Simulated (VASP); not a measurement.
Input of a VASP 6.6.1 run:

INCAR

```
PREC = Accurate
ENCUT = 500
EDIFF = 1E-7
ISMEAR = 0
SIGMA = 0.02
LREAL = F
LASPH = T
NELM = 120
ALGO = Normal
ISIF = 3
LWAVE = F
LCHARG = F
GGA = CA
IBRION = 2
NSW = 80
EDIFFG = -0.02
GGA_COMPAT = F
NELMIN = 4
```

File KPOINTS:

```
regular mesh
0
Gamma
  4 4 3
```

The input POSCAR:

```
CdHgSe2
1.0
    4.3642250000      0.0000000000      0.0000000000
    0.0000000000      4.3642250000      0.0000000000
    0.0000000000      0.0000000000      6.1592420000
Cd Hg Se
1 1 2
Direct
    0.5000000000      0.5000000000      0.5000000000
    0.0000000000      0.0000000000      0.0000000000
    0.0000000000      0.5000000000      0.2530090000
    0.5000000000      0.0000000000      0.7469910000
```

Potentials or basis: VASP PAW LDA potentials, release 64 (Cd, Hg, Se).

Command:

```console
$ cat potpaw_LDA.64/Cd/POTCAR potpaw_LDA.64/Hg/POTCAR potpaw_LDA.64/Se/POTCAR > POTCAR
$ mpirun -np 1 vasp_std > vasp.out
```

Task: Estimate the relaxed volume.

Result: 27.80 Å³/atom.

Task: What does it give for the space group after relaxing (to 0.1 Å)?

Result: P-4m2 (No. 115).

Task: Predict the relaxed cell.

Result: a = 4.300 Å, b = 4.300 Å, c = 6.014 Å, α = 90.00°, β = 90.00°, γ = 90.00°.

Task: Estimate the band gap on the k mesh.

Result: Zero (filled and empty bands touch).

The path:
| step | energy change (eV) | largest force (eV/Å) | pressure (GPa) | volume (Å³) |
| --- | --- | --- | --- | --- |
| 1 | 0.0000 | 0.0106 | -2.71 | 117.31 |
| 2 | -0.0478 | 0.0269 | 1.12 | 109.10 |
| 3 | -0.0548 | 0.0215 | 0.00 | 111.15 |
| 4 | -0.0548 | 0.0218 | 0.07 | 111.03 |
| 5 | -0.0550 | 0.0125 | -0.03 | 111.21 |
| 6 | -0.0550 | 0.0057 | -0.10 | 111.33 |
| 7 | -0.0551 | 0.0007 | -0.07 | 111.30 |
| 8 | -0.0554 | 0.0199 | -0.02 | 111.19 |

Caveat: semilocal functionals underestimate gaps, and a narrow one can read as zero; spin-orbit coupling is left out, which moves the levels of the heavy elements.

Cost: the LDA cell relaxation behind this (4 atoms in its input) took 1.9 min (wall time) on one MPI rank of Intel Xeon 8481C. The host was shared, so the time is rough.
